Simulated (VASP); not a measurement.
A run of VASP 6.6.1 is set up as follows.

The input INCAR:

```
PREC = Accurate ; ENCUT = 520
EDIFF = 1E-6 ; ISMEAR = -1
SIGMA = 0.05 ; LREAL = F
LASPH = T ; NELM = 100
ALGO = Normal ; ISIF = 2
LWAVE = F ; LCHARG = F
GGA = PE ; NBANDS = 43
```

File KPOINTS:

```
Automatic mesh
0
Gamma
  3 3 9
```

Contents of POSCAR:

```
ZnCl3
1.0
    9.9347434653      0.0000000000      0.0000000000
   -4.9673717326      8.6037402210      0.0000000000
    0.0000000000      0.0000000000      2.9478430092
Zn Cl
2 6
Direct
    0.6666666667      0.3333333333      0.7500000000
    0.3333333333      0.6666666667      0.2500000000
    0.1625209900      0.4434850000      0.7500000000
    0.8374790100      0.5565150000      0.2500000000
    0.4434850000      0.2809640100      0.2500000000
    0.2809640100      0.8374790100      0.7500000000
    0.5565150000      0.7190359900      0.7500000000
    0.7190359900      0.1625209900      0.2500000000
```

Potentials or basis: VASP PAW PBE potentials, release 64 (Zn, Cl).

The run is started by

```console
$ cat potpaw_PBE.64/Zn/POTCAR potpaw_PBE.64/Cl/POTCAR > POTCAR
$ mpirun -np 1 vasp_std > vasp.out
```

Problem. Predict the pressure.

Solution. -0.6 GPa.

Problem. Predict the band gap on the k mesh.

Solution. Zero (bands 33 and 34 overlap by 1.46 eV).

Problem. Estimate the largest force.

Solution. 0.265 eV/Å.

Forces on the atoms (eV/Å):
```
Zn   0.000  0.000  0.000
Zn   0.000  0.000  0.000
Cl   0.088  0.250  0.000
Cl  -0.088 -0.250  0.000
Cl   0.260  0.049  0.000
Cl   0.172 -0.201  0.000
Cl  -0.260 -0.049  0.000
Cl  -0.172  0.201  0.000
```

Timing: the PBE single point behind this (8 atoms in its input) took 2.3 min on one MPI rank of AMD EPYC 9R45 (Zen 5). The host was shared with other jobs, which can slow a run.
